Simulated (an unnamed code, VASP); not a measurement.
# Two plane-wave programs on WSeS

```
S W Se
1.0
     3.16011    0.00000    0.00000
    -1.58005    2.73673    0.00000
     0.00000    0.00000   24.54000
S W Se
1 1 1
Cartesian
  0.0000 1.8245 13.6272
  0.0000 0.0000 15.1735
  0.0000 1.8245 16.8956
```

Alike in both runs: task single point; functional PBEsol; dispersion D4; k mesh 12 × 12 × 1; occupations gaussian, width 0.04 eV; no spin polarisation.

|  | VASP | unnamed code |
| --- | --- | --- |
| version | VASP 6.6.1 | unnamed code |
| potentials or method | VASP PAW PBE potentials, release 64 (S, W_sv, Se), cutoff 400 eV | scalar-relativistic, plane waves, PAW |
| valence electrons in the cell | 26 | 36 |

```tsv
	VASP	unnamed code	unnamed code less VASP
gap on the k mesh at the Fermi level (eV)	1.76	1.76	-0.001
least direct gap on the mesh (eV)	2.04	2.04	+0.001
rms of the force components (eV/Å)	0.031	0.021	-0.0105
```

VASP's potentials were made for PBE, not for PBEsol, and the unnamed code warns of the same on its side. Atom by atom the forces differ by 0.026 eV/Å (rms over components). VASP's potentials hold 26 valence electrons a cell and the unnamed code's 36, so a difference there can come from the potentials and not from the codes.

Neither program's run includes spin-orbit coupling.

How long it took:

- unnamed code: 5.9 s of wall time on 2 threads of an Arm Neoverse V2, started by `dft run input.yaml --threads 2 --pin off --max-ram 5120MiB --backend cpu --events-out ev --progress --plain --runs-dir out`.

Each run was timed once on a host shared with other jobs, which can slow it. A time includes anything else that the run computed. The unnamed code was a development build.
